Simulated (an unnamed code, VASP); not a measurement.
Two plane-wave programs on Be3Te4

```
Be Te
1.0
     9.73000    0.00000    0.00000
    -4.86500    8.42643    0.00000
     0.00000    0.00000    3.72000
Be Te
6 8
Cartesian
  3.1039 1.4662 2.7900
  4.5828 5.0053 2.7900
  6.9083 1.9549 2.7900
  0.2822 3.4211 0.9300
  -2.0433 6.4715 0.9300
  1.7611 6.9602 0.9300
  4.8650 2.8088 2.7900
  7.9737 2.5195 0.9300
  3.5612 5.6457 0.9300
  3.0601 0.2612 0.9300
  0.0000 5.6176 0.9300
  1.3038 2.7807 2.7900
  1.8049 8.1652 2.7900
  -3.1087 5.9069 2.7900
```

Alike in both runs: task relaxation of cell and atoms; functional PBE; k mesh 2 × 2 × 4; occupations gaussian, width 0.2 eV; no spin polarisation.

```csv
,VASP,unnamed code
version,VASP 6.6.1,unnamed code
potentials or method,"VASP PAW PBE potentials, release 64 (Be, Te)","scalar-relativistic, plane waves, PAW"
plane-wave cutoff (eV),600,420
valence electrons in the cell,60,140
```

|  | VASP | unnamed code | unnamed code less VASP |
| --- | --- | --- | --- |
| gap on the k mesh at the Fermi level, each at its own relaxed structure (eV) | none | none | - |
| relaxed volume (Å³/atom) | 27.82 | 27.76 | -0.058 |
| relaxed length of the cell vector where the two differ most in proportion (Å) | 3.963 | 3.951 | -0.0121 |

A gap of «none» marks a metal or a gap that the smearing closes. VASP's potentials hold 60 valence electrons a cell and the unnamed code's 140, so a difference there can come from the potentials and not from the codes.

The k mesh is coarse, so the values compare programs but aren't converged. Spin-orbit coupling is off throughout. Noted on VASP's run: the volume moved by over 15 %.

Cost of the runs:

- unnamed code: 68 s of wall time on 1 thread of an AMD EPYC 7R43 (Zen 3), started by `dft run input.yaml --threads 1 --pin off --max-ram 2560MiB --backend cpu --events-out ev --progress --plain --runs-dir out`.

Each time is that of a single run on a host shared with other jobs, which can slow it. The unnamed code's time covers its whole relaxation, of 6 steps. The unnamed code was a development build. These times show the scale of the cost.
